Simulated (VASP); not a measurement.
Write the native input for VASP 6.6.1 that does the following.

```
Task                   : single point
Functional             : LDA
Potentials or basis    : VASP PAW LDA potentials, release 64 (Tl_d, Br)
Cutoff                 : 500 eV
k mesh                 : 7 × 7 × 7
Occupations            : fermi-dirac, width 0.05 eV
Spin                   : no spin polarisation
Dipole correction      : no
Further INCAR settings : ALGO = Normal; EDIFF = 1e-06; NBANDS = 17
```

The structure of TlBr lies in POSCAR:

```
TlBr
1.0
    4.0063583840      0.0000000000      0.0000000000
    0.0000000000      4.0063583840      0.0000000000
    0.0000000000      0.0000000000      4.0063583840
Tl Br
1 1
Direct
    0.0000000000      0.0000000000      0.0000000000
    0.5000000000      0.5000000000      0.5000000000
```

These files were run (other wordings do the same):

INCAR

```
SYSTEM = TlBr
ALGO = Normal
EDIFF = 1E-6
ENCUT = 500
GGA_COMPAT = .False.
ISIF = 2
ISMEAR = -1
LASPH = .True.
LCHARG = .True.
LELF = .True.
LREAL = .False.
LVHAR = .True.
LWAVE = .False.
NBANDS = 17
NELM = 120
PREC = Accurate
SIGMA = 0.05
```

KPOINTS

```
k-points
0
Gamma
  7 7 7
  0 0 0
```

Potentials or basis: VASP PAW LDA potentials, release 64 (Tl_d, Br).

Command:

```console
$ cat potpaw_LDA.64/Tl_d/POTCAR potpaw_LDA.64/Br/POTCAR > POTCAR
$ mpirun -np 1 vasp_std > vasp.out
```

Results of the run:

* Pressure: -3.1 GPa
* Band gap on the k mesh: 2.14 eV

Caveat: the cell stands under tension; spin-orbit coupling is left out, which moves the levels of the heavy elements; an odd mesh through Γ misses points on the zone boundary, where band edges can lie.

It took 15 s on 1 thread of Intel Xeon 8259CL (shared host), peak memory 0.16 GiB.
